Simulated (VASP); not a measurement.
A run of VASP 6.6.1 is set up as follows.

The input INCAR:

```
PREC     = Accurate       # precision mode
ENCUT    = 520            # plane-wave cutoff, eV
EDIFF    = 1E-6           # SCF threshold, eV
ISMEAR   = 0              # smearing method
SIGMA    = 0.1            # smearing width, eV
LREAL    = False          # projectors in reciprocal space
LASPH    = True           # aspherical terms in the spheres
NELM     = 80             # most SCF steps
ALGO     = Fast           # electronic algorithm
ISIF     = 2              # what is computed and relaxed
LWAVE    = False          # write WAVECAR
LCHARG   = False          # write CHGCAR
GGA      = PS             # functional
NBANDS   = 48             # bands
```

Contents of KPOINTS:

```
regular mesh
0
Gamma
  10 4 10
```

The input POSCAR:

```
TiAl2
1.0
    3.9006678785      0.0000000000      0.0000000000
    0.0000000000     12.0525533427      0.0000000000
    0.0000000000      0.0000000000      3.9724249777
Ti Al
4 8
Direct
    0.5000000000      0.8437800178      0.0000000000
    0.0000000000      0.6562199822      0.0000000000
    0.0000000000      0.3437800178      0.0000000000
    0.5000000000      0.1562199822      0.0000000000
    0.0000000000      0.0000000000      0.0000000000
    0.5000000000      0.6729037618      0.5000000000
    0.0000000000      0.8270962382      0.5000000000
    0.5000000000      0.0000000000      0.5000000000
    0.5000000000      0.5000000000      0.0000000000
    0.0000000000      0.1729037618      0.5000000000
    0.5000000000      0.3270962382      0.5000000000
    0.0000000000      0.5000000000      0.5000000000
```

Potentials or basis: VASP PAW PBE potentials, release 64 (Ti_sv, Al).

Run with:

```console
$ cat potpaw_PBE.64/Ti_sv/POTCAR potpaw_PBE.64/Al/POTCAR > POTCAR
$ mpirun -np 1 vasp_std > vasp.out
```

(1) Predict the band gap on the k mesh.

(2) Predict the largest force.

(3) Predict the pressure.

## Answers

(1) zero (bands 36 and 37 overlap by 1.42 eV).

(2) 0.006 eV/Å.

(3) 0.1 GPa.

Caveat: the PAW data sets were made with another functional, which shifts forces and pressure a little.

Cost: the PBEsol single point behind this (12 atoms in its input) needed 25 min (wall time) on one MPI rank of Intel Xeon 6975P-C (Granite Rapids). The host was shared with other jobs, which can slow a run.
